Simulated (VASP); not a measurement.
# MnS (Fm-3m) in VASP: notebook

Aim: see how the results for MnS move with the level of theory and the settings. Levels: PBE+D4, PBE+D3(BJ), PBE. Tasks: single point.

Everything below comes from runs of VASP 6.6.1. Logs are shortened: lines on timing, memory, paths and dates and some standing lists are left out, and cuts for length are marked.

## (1) The cell of the first run

Symmetry: Fm-3m, No. 225, cubic system. The conventional cell has a = 4.953 Å, b = 4.953 Å, c = 4.953 Å, α = 90.00°, β = 90.00°, γ = 90.00°. Mn (site symmetry m-3m) has 6 S at 2.48 Å within 3.3 Å. S (site symmetry m-3m) has 6 Mn at 2.48 Å within 3.3 Å.

## (2) Single point, PBE+D4, collinear spin, ferromagnetic start

Input file INCAR:

```
PREC = Accurate
ENCUT = 520
EDIFF = 1E-6
ISMEAR = -1
SIGMA = 0.05
LREAL = F
LASPH = T
NELM = 150
ALGO = Normal
ISIF = 2
LWAVE = F
LCHARG = T
ISPIN = 2
MAGMOM = 4 0
LORBIT = 11
LMAXMIX = 4
GGA = PE
IVDW = 13
LELF = T
LVHAR = T
NBANDS = 20
```

Input file KPOINTS:

```
regular mesh
0
Gamma
  9 9 9
```

Input file POSCAR:

```
MnS
1.0
    0.0000000000      2.4766612351      2.4766612351
    2.4766612351      0.0000000000      2.4766612351
    2.4766612351      2.4766612351      0.0000000000
Mn S
1 1
Direct
    0.0000000000      0.0000000000      0.0000000000
    0.5000000000      0.5000000000      0.5000000000
```

Potentials or basis: VASP PAW PBE potentials, release 64 (Mn_pv, S).

On the command line:

```bash
$ cat potpaw_PBE.64/Mn_pv/POTCAR potpaw_PBE.64/S/POTCAR > POTCAR
$ mpirun -np 1 vasp_std > vasp.out
```

OUTCAR:

```text
PREC = Accurate
   ENCUT = 520
   EDIFF = 1E-6
   ISMEAR = -1
   LREAL = F
   LASPH = T
   NELM = 150
   ISIF = 2
   ISPIN = 2
   LORBIT = 11
   GGA = PE
   IVDW = 13

 ion  position               nearest neighbor table
   1  0.000  0.000  0.000-   2 2.48   2 2.48   2 2.48   2 2.48   2 2.48   2 2.48
   2  0.500  0.500  0.500-   1 2.48   1 2.48   1 2.48   1 2.48   1 2.48   1 2.48

  LATTYP: Found a face centered cubic cell.
 ALAT       =     4.9533224702

  Lattice vectors:

 A1 = (   0.0000000000,   2.4766612351,   2.4766612351)
 A2 = (   2.4766612351,   0.0000000000,   2.4766612351)
 A3 = (   2.4766612351,   2.4766612351,   0.0000000000)

Analysis of symmetry for initial positions (statically):
=====================================================================
 Subroutine PRICEL returns:
 Original cell was already a primitive cell.

 Routine SETGRP: Setting up the symmetry group for a
 face centered cubic supercell.

 Subroutine GETGRP returns: Found 48 space group operations
 (whereof 48 operations were pure point group operations)
 out of a pool of 48 trial point group operations.

The static configuration has the point symmetry O_h .

Analysis of symmetry for dynamics (positions and initial velocities):
=====================================================================
 Subroutine PRICEL returns:
 Original cell was already a primitive cell.

 Routine SETGRP: Setting up the symmetry group for a
 face centered cubic supercell.

 Subroutine GETGRP returns: Found 48 space group operations
 (whereof 48 operations were pure point group operations)
 out of a pool of 48 trial point group operations.

The dynamic configuration has the point symmetry O_h .

Analysis of structural, dynamic, and magnetic symmetry:
=====================================================================
 Subroutine PRICEL returns:
 Original cell was already a primitive cell.

 Routine SETGRP: Setting up the symmetry group for a
 face centered cubic supercell.

 Subroutine GETGRP returns: Found 48 space group operations
 (whereof 48 operations were pure point group operations)
 out of a pool of 48 trial point group operations.

The overall configuration has the point symmetry O_h .

 Subroutine INISYM returns: Found 48 space group operations
 (whereof 48 operations are pure point group operations),
 and found     1 'primitive' translations

----------------------------------------------------------------------------------------

                                     Primitive cell

  volume of cell :      30.3829

  direct lattice vectors                    reciprocal lattice vectors
     0.000000000  2.476661235  2.476661235    -0.201884696  0.201884696  0.201884696
     2.476661235  0.000000000  2.476661235     0.201884696 -0.201884696  0.201884696
     2.476661235  2.476661235  0.000000000     0.201884696  0.201884696 -0.201884696

  length of vectors
     3.502527908  3.502527908  3.502527908     0.349674550  0.349674550  0.349674550

  position of ions in fractional coordinates (direct lattice)
     0.000000000  0.000000000  0.000000000
     0.500000000  0.500000000  0.500000000

  ion indices of the primitive-cell ions
   primitive index   ion index
                 1           1
                 2           2

----------------------------------------------------------------------------------------

 KPOINTS: regular mesh

Automatic generation of k-mesh.
 Grid dimensions read from file:
 generate k-points for:    9    9    9

 Generating k-lattice:

  Cartesian coordinates                     Fractional coordinates (reciprocal lattice)
    -0.022431633  0.022431633  0.022431633     0.111111111  0.000000000  0.000000000
     0.022431633 -0.022431633  0.022431633     0.000000000  0.111111111  0.000000000
     0.022431633  0.022431633 -0.022431633     0.000000000  0.000000000  0.111111111

  Length of vectors
     0.038852728  0.038852728  0.038852728

  Shift w.r.t. Gamma in fractional coordinates (k-lattice)
     0.000000000  0.000000000  0.000000000

 Subroutine IBZKPT returns following result:
 ===========================================

 Found     35 irreducible k-points:

 Following reciprocal coordinates:
            Coordinates               Weight
  0.000000  0.000000  0.000000      1.000000
  0.111111  0.000000  0.000000      8.000000
  0.222222  0.000000  0.000000      8.000000
  0.333333  0.000000  0.000000      8.000000
  0.444444  0.000000  0.000000      8.000000
  0.111111  0.111111  0.000000      6.000000
[... 16 lines left out ...]
 -0.333333  0.333333  0.000000     12.000000
  0.444444  0.444444  0.000000      6.000000
 [... further k-points ...]
   k-points           NKPTS =     35   k-points in BZ     NKDIM =     35   number of bands    NBANDS=     20
   number of dos      NEDOS =    301   number of ions     NIONS =      2
   total plane-waves  NPLWV =  21952
   dimension x,y,z NGX =    28 NGY =   28 NGZ =   28
   dimension x,y,z NGXF=    56 NGYF=   56 NGZF=   56
   ions per type =               1   1
   NGX,Y,Z   is equivalent  to a cutoff of  13.29, 13.29, 13.29 a.u.
   NGXF,Y,Z  is equivalent  to a cutoff of  26.58, 26.58, 26.58 a.u.
 SYSTEM =  unknown system
   PREC   = accura    normal or accurate (medium, high low for compatibility)
   ISTART =      0    job   : 0-new  1-cont  2-samecut
   ICHARG =      2    charge: 1-file 2-atom 10-const
   ISPIN  =      2    spin polarized calculation?
   LNONCOLLINEAR =      F non collinear calculations
   LSORBIT =      F    spin-orbit coupling
   LASPH  =      T    aspherical Exc in radial PAW
   ENCUT  =  520.0 eV  38.22 Ry    6.18 a.u.   6.51  6.51  6.51*2*pi/ulx,y,z
   NELM   =    150;   NELMIN=  2; NELMDL= -5     # of ELM steps
   EDIFF  = 0.1E-05   stopping-criterion for ELM
   LREAL  =      F    real-space projection
   EDIFFG = 0.1E-04   stopping-criterion for IOM
   NSW    =      0    number of steps for IOM
   IBRION =     -1    ionic relax: 0-MD 1-quasi-New 2-CG
   NFREE  =      0    steps in history (QN), initial steepest desc. (CG)
   ISIF   =      2    stress and relaxation
   ISYM   =      2    0-nonsym 1-usesym 2-fastsym
   POTIM  = 0.5000    time-step for ionic-motion
   TEBEG  =    0.0;   TEEND  =   0.0 temperature during run
   PSTRESS=    0.0 pullay stress
   NELECT =      19.0000    total number of electrons
   NUPDOWN=      -1.0000    fix difference up-down
   EMIN   =  10.00;   EMAX   =-10.00  energy-range for DOS
   EFERMI =   0.00;   METHOD = LEGACY
   ISMEAR =    -1;   SIGMA  =   0.05  broadening in eV -4-tet -1-fermi 0-gaus
   EFERMI_NEDOS =   21; number of points for ismear=-14 and -15
   IALGO  =     38    algorithm
   IMIX   =      4    mixing-type and parameters
     AMIX     =   0.40;   BMIX     =  1.00
     AMIX_MAG =   1.60;   BMIX_MAG =  1.00
  volume/ion in A,a.u.               =      15.19       102.52
  Fermi-wavevector in a.u.,A,eV,Ry     =   1.399962  2.645544 26.665952  1.959892
  Thomas-Fermi vector in A             =   2.522969
   LORBIT       =     11    0 simple, 1 ext, 2 COOP (PROOUT), +10 PAW based schemes
   GGA     = PE    functional components
   LHFCALC =     F    Hartree Fock is set to
   AEXX    =    0.0000 exact exchange contribution
   IVDW    =    13    specifies the selected vdW correction
   LEPSILON=     F    determine dielectric tensor
   LRPA    =     F    only Hartree local field effects (RPA)
 spin polarized calculation
  energy-cutoff  :      520.00
  volume of cell :       30.38
 maximum number of plane-waves:       869
 NGX is ok and might be reduce to    28

 number of electron      18.9999986 magnetization       4.1188955

 Free energy of the ion-electron system (eV)
  ---------------------------------------------------
  ext. energy  EPLUGINS =         0.00000000
  ---------------------------------------------------
  free energy    TOTEN  =       -14.04027391 eV

  energy without entropy =      -14.02796862  energy(sigma->0) =      -14.03412127

 E-fermi :   8.4310     XC(G=0): -11.4235

 val. band max:        8.4218501110   @ k =  -0.1111   0.1111   0.0000
 cond. band min:       8.4662903074   @ k =  -0.4444   0.2222   0.1111
 fundamental gap:      0.0444401965
 Fermi energy:         8.4310048384

 spin component 1

 k-point     1 :       0.0000    0.0000    0.0000
  band No.  band energies     occupation
      1     -42.0080      1.00000
      2     -42.0079      1.00000
      3     -42.0079      1.00000
      4      -7.2753      1.00000
      5       5.0311      1.00000
      6       5.0311      1.00000
[... 12 lines left out ...]
     19      20.9720      0.00000
     20      22.1659      0.00000

 k-point     2 :       0.1111    0.0000    0.0000
  band No.  band energies     occupation
      1     -42.0100      1.00000
      2     -42.0082      1.00000
      3     -42.0082      1.00000
      4      -7.1203      1.00000
      5       4.5159      1.00000
      6       4.6003      1.00000
[... 12 lines left out ...]
     19      20.3797      0.00000
     20      22.4530      0.00000

 k-point     3 :       0.2222    0.0000    0.0000
  band No.  band energies     occupation
      1     -42.0152      1.00000
      2     -42.0090      1.00000
      3     -42.0089      1.00000
      4      -6.6850      1.00000
      5       3.0628      1.00000
      6       3.8807      1.00000
[... 12 lines left out ...]
     19      20.8404      0.00000
     20      24.5243      0.00000

 k-point     4 :       0.3333    0.0000    0.0000
  band No.  band energies     occupation
      1     -42.0211      1.00000
      2     -42.0098      1.00000
      3     -42.0098      1.00000
      4      -6.0816      1.00000
      5       1.5224      1.00000
      6       3.3443      1.00000
[... 429 lines left out ...]
 k-point    23 :      -0.3333    0.3333    0.0000
  band No.  band energies     occupation
      1     -42.0199      1.00000
      2     -42.0194      1.00000
      3     -42.0123      1.00000
      4      -5.3131      1.00000
      5       1.6082      1.00000
      6       2.2088      1.00000
[... 12 lines left out ...]
     19      26.8490      0.00000
     20      27.8561      0.00000

 k-point    24 :       0.4444    0.4444    0.0000
  band No.  band energies     occupation
      1     -42.0234      1.00000
      2     -42.0144      1.00000
      3     -42.0144      1.00000
      4      -5.4644      1.00000
      5       1.5791      1.00000
      6       4.2780      1.00000
[... 12 lines left out ...]
     19      24.0472      0.00000
     20      24.0472      0.00000

 [... further k-points ...]

 spin component 2

 k-point     1 :       0.0000    0.0000    0.0000
  band No.  band energies     occupation
      1     -37.9728      1.00000
      2     -37.9728      1.00000
      3     -37.9728      1.00000
      4      -7.0307      1.00000
      5       6.5142      1.00000
      6       6.5142      1.00000
[... 12 lines left out ...]
     19      21.9919      0.00000
     20      23.6846      0.00000

 k-point     2 :       0.1111    0.0000    0.0000
  band No.  band energies     occupation
      1     -37.9755      1.00000
      2     -37.9731      1.00000
      3     -37.9731      1.00000
      4      -6.8804      1.00000
      5       5.4883      1.00000
      6       6.0028      1.00000
[... 12 lines left out ...]
     19      20.6674      0.00000
     20      23.8407      0.00000

 k-point     3 :       0.2222    0.0000    0.0000
  band No.  band energies     occupation
      1     -37.9823      1.00000
      2     -37.9740      1.00000
      3     -37.9740      1.00000
      4      -6.4601      1.00000
      5       3.7269      1.00000
      6       5.2459      1.00000
[... 12 lines left out ...]
     19      21.7316      0.00000
     20      25.2057      0.00000

 k-point     4 :       0.3333    0.0000    0.0000
  band No.  band energies     occupation
      1     -37.9901      1.00000
      2     -37.9751      1.00000
      3     -37.9751      1.00000
      4      -5.8839      1.00000
      5       2.1110      1.00000
      6       4.6728      1.00000
[... 429 lines left out ...]
 k-point    23 :      -0.3333    0.3333    0.0000
  band No.  band energies     occupation
      1     -37.9883      1.00000
      2     -37.9875      1.00000
      3     -37.9783      1.00000
      4      -5.1208      1.00000
      5       2.2422      1.00000
      6       2.6676      1.00000
[... 12 lines left out ...]
     19      27.4809      0.00000
     20      28.5356      0.00000

 k-point    24 :       0.4444    0.4444    0.0000
  band No.  band energies     occupation
      1     -37.9927      1.00000
      2     -37.9811      1.00000
      3     -37.9811      1.00000
      4      -5.2359      1.00000
      5       1.9230      1.00000
      6       4.7224      1.00000
[... 12 lines left out ...]
     19      24.5323      0.00000
     20      24.5323      0.00000

 [... further k-points ...]

------------------------ aborting loop because EDIFF is reached ----------------------------------------

  DFT-D4 for vdW energy calculation

  Edisp (eV):   -0.92465

  FORCE on cell =-STRESS in cart. coord.  units (eV):
  Direction    XX          YY          ZZ          XY          YZ          ZX
  --------------------------------------------------------------------------------------
  -------------------------------------------------------------------------------------
  Total       0.01935     0.01935     0.01935    -0.00000    -0.00000    -0.00000
  in kB       1.02050     1.02050     1.02050    -0.00000    -0.00000    -0.00000
  external pressure =        1.02 kB  Pullay stress =        0.00 kB

 VOLUME and BASIS-vectors are now :
 -----------------------------------------------------------------------------
  energy-cutoff  :      520.00
  volume of cell :       30.38
      direct lattice vectors                 reciprocal lattice vectors
     0.000000000  2.476661235  2.476661235    -0.201884696  0.201884696  0.201884696
     2.476661235  0.000000000  2.476661235     0.201884696 -0.201884696  0.201884696
     2.476661235  2.476661235  0.000000000     0.201884696  0.201884696 -0.201884696

 POSITION                                       TOTAL-FORCE (eV/Angst)
 -----------------------------------------------------------------------------------
      0.00000      0.00000      0.00000        -0.000000      0.000000     -0.000000
      2.47666      2.47666      2.47666         0.000000      0.000000      0.000000
 -----------------------------------------------------------------------------------
    total drift:                               -0.000000      0.000000      0.000000

  FREE ENERGIE OF THE ION-ELECTRON SYSTEM (eV)
  ---------------------------------------------------
  free  energy   TOTEN  =       -14.9649233048 eV

  energy  without entropy=      -14.9526180158  energy(sigma->0) =      -14.95877066

 total charge

# of ion       s       p       d       tot
------------------------------------------
    1        0.244   6.210   5.024  11.478
    2        1.328   2.421   0.000   3.749
--------------------------------------------------
tot          1.572   8.631   5.024  15.227

 magnetization (x)

# of ion       s       p       d       tot
------------------------------------------
    1        0.053   0.042   3.721   3.817
    2        0.026   0.030   0.000   0.056
--------------------------------------------------
tot          0.079   0.073   3.721   3.872
```

Run time: 76 s. Hardware: 1 thread of Oxide Virtual Turin-like, shared host; peak memory 0.15 GiB.

What came out:

- Free energy: -14.9649 eV
- Pressure: 0.1 GPa
- Net moment: 4.12 μB per cell
- Site moments: Mn +3.82; S +0.06 μB
- Valence electrons inside the program's atomic spheres: Mn 11.48; S 3.75
- Dispersion energy per atom: -0.462 eV

Levels at points of the mesh, in eV from the Fermi level:
Spin up:
```tsv
k point	band 8	band 9	band 10	band 11	band 12	band 13	band 14	band 15	band 16	band 17
(0.00, 0.00, 0.00)	-3.28	-3.28	-2.08	-2.08	-2.08	2.98	8.96	8.96	8.96	10.83
```
Spin down:
```tsv
k point	band 6	band 7	band 8	band 9	band 10	band 11
(0.00, 0.00, 0.00)	-1.92	-1.92	-0.23	-0.23	-0.23	-0.11
```

Caveat: a cell with one magnetic atom can't hold antiferromagnetic order, which such compounds often take; semilocal functionals often make such compounds metallic where correlation or magnetic order opens a gap, which also shifts bond lengths. With open d or f shells a metallic result of PBE can be an artefact of self-interaction; +U or a hybrid may open a gap.

[end of part 1 of 2]
